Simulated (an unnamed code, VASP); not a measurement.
# Ti2WN3: VASP beside the unnamed code

```xyz
6
Lattice="4.9791 0.0000 0.0000 -2.4896 4.3120 0.0000 0.0000 0.0000 2.7696" Properties=species:S:1:pos:R:3 pbc="T T T"
Ti    2.4896    1.4373    1.3848
Ti    0.0000    2.8747    1.3848
W     0.0000    0.0000    1.3848
N     3.3453    0.0000    0.0000
N     0.8169    1.4149    0.0000
N    -1.6727    2.8972    0.0000
```

Alike in both runs: functional PBE; k mesh 6 × 6 × 6; occupations gaussian, width 0.1 eV; collinear spin.

The unnamed code relaxed the structure, and its values are those at the end. VASP's run is a single point on that final structure, the one shown.

```csv
,VASP,unnamed code
version,VASP 6.6.1,unnamed code
potentials or method,"VASP PAW PBE potentials, release 64 (Ti_sv, W_sv, N)","scalar-relativistic, plane waves, PAW"
plane-wave cutoff (eV),600,420
valence electrons in the cell,53,53
```

The unnamed code gave:

| Property | Result |
| --- | --- |
| gap on the k mesh at the Fermi level (eV) | none |
| pressure (GPa) | 0.0 |
| rms of the force components (eV/Å) | 0.000 |
| net moment per atom (μB) | 0.00 |

Problem. What did VASP give for the same quantities?

Solution. gap on the k mesh at the Fermi level (eV): none; pressure (GPa): 0.7; rms of the force components (eV/Å): 0.016; net moment per atom (μB): 0.00.

A gap of «none» marks a metal or a gap that the smearing closes. The unnamed code's warnings: seeded moment not kept.

The k mesh is coarse, so the values compare programs but aren't converged. Neither program's run includes spin-orbit coupling.

How long it took:

|  | VASP | unnamed code |
| --- | --- | --- |
| wall time | not given | 6.6 min |
| run on | 1 core | 1 thread |
| processor | virtual AMD Turin | Intel Xeon at 2.5 GHz (Skylake/Cascade Lake) |
| launch command | `mpirun -np 1 vasp_std > vasp.out` | `dft run input.yaml --threads 1 --pin off --max-ram 2560MiB --backend cpu --events-out ev --progress --plain --runs-dir out` |

Each time is that of a single run on a shared host, so it is rough. The unnamed code's time covers its whole relaxation, of 9 steps. The unnamed code was a development build. These times show the scale of the cost.
